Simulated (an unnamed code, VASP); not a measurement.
## SnSO in VASP and in the unnamed code

```
Sn O S
1.0
     3.44441    0.00000    0.00000
    -1.72220    2.98294    0.00000
     0.00000    0.00000   29.11079
Sn O S
1 1 1
Direct
  0.00000 0.00000 0.31604
  0.33333 0.66667 0.34742
  0.66667 0.33333 0.26402
```

Change from the starting cell: hydrostatic strain +0.5%.

Alike in both runs: task single point; functional PBE; k mesh 12 × 12 × 1; occupations fermi-dirac, width 0.02 eV; no spin polarisation.

|  | VASP | unnamed code |
| --- | --- | --- |
| version | VASP 6.6.1 | unnamed code |
| potentials or method | VASP PAW PBE potentials, release 64 (Sn_d, O, S) | plane waves, PAW |
| plane-wave cutoff (eV) | 520 | 420 |
| valence electrons in the cell | 26 | 26 |

The unnamed code gave:

```
gap on the k mesh at the Fermi level (eV) : 0.94
rms of the force components (eV/Å)        : 0.176
```

Task: Which values does VASP return?

Result: gap on the k mesh at the Fermi level (eV): 0.92; rms of the force components (eV/Å): 0.183.

Atom by atom the forces differ by 0.028 eV/Å (rms over components).

How long it took:

- unnamed code: 3.7 s of wall time on 4 threads of an Arm Neoverse V2, started by `dft run input.yaml --threads 4 --pin off --max-ram 5529MiB --backend cpu --events-out ev --progress --plain --runs-dir out`.

Each time is that of a single run on a shared host, so it is rough. A time includes anything else that the run computed. The unnamed code was a development build.
